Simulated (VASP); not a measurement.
Set up this calculation in VASP 6.6.1, as the native input.

```yaml
Task: single point
Functional: PBE
Potentials_or_basis: VASP PAW PBE potentials, release 64 (Hf_pv, F)
Cutoff: 640 eV
k_mesh: 9 × 9 × 1
Occupations: gaussian, width 0.1 eV
Spin: no spin polarisation
Dipole_correction: yes
Second_try: not_converged
Further_INCAR_settings: ALGO = Normal; EDIFF = 1e-06; NBANDS = 32; AMIX = 0.1; BMIX = 0.0001; NELMDL = -8
```

The structure of Hf4F lies in POSCAR:

```
Hf4F
1.0
    3.2048170381      0.0000000000      0.0000000000
   -1.6024085190      2.7754529695      0.0000000000
    0.0000000000      0.0000000000     24.5281466259
Hf F
4 1
Direct
    0.6666666667      0.3333333333      0.1630779553
    0.3333333333      0.6666666667      0.2663815885
    0.6666666667      0.3333333333      0.3732987945
    0.3333333333      0.6666666667      0.4699966451
    1.0000000000      0.0000000000      0.5870050781
```

These files were run (other wordings do the same):

INCAR

```
PREC = Accurate ; ENCUT = 640
EDIFF = 1E-6 ; ISMEAR = 0
SIGMA = 0.1 ; LREAL = False
LASPH = True ; NELM = 300
ALGO = Normal ; ISIF = 2
LWAVE = False ; LCHARG = True
LDIPOL = True ; IDIPOL = 3
DIPOL = 0.5 0.5 0.372 ; GGA = PE
LVHAR = True ; LVACPOTAV = True
NBANDS = 32 ; GGA_COMPAT = False
NELMDL = -8 ; AMIX = 0.1
BMIX = 1E-4 ; AMIX_MAG = 0.4
BMIX_MAG = 1E-4 ; KPAR = 4
```

KPOINTS

```
Automatic mesh
0
Gamma
  9 9 1
```

Potentials or basis: VASP PAW PBE potentials, release 64 (Hf_pv, F).

Command:

```bash
$ cat potpaw_PBE.64/Hf_pv/POTCAR potpaw_PBE.64/F/POTCAR > POTCAR
$ mpirun -np 4 vasp_std > vasp.out
```

It gave:

```json
{
  "Largest force": "2.558 eV/Å",
  "Band gap on the k mesh": "zero (an odd number of electrons rules out a gap without spin polarisation)"
}
```

Caveat: spin-orbit coupling is left out, which moves the levels of the heavy elements.

Run time: 4.4 min on 4 MPI ranks on Intel(R) Xeon(R) Platinum 8259CL CPU @ 2.50GHz (Skylake/Cascade Lake), with other jobs on the host, peak memory 0.46 GiB a rank.
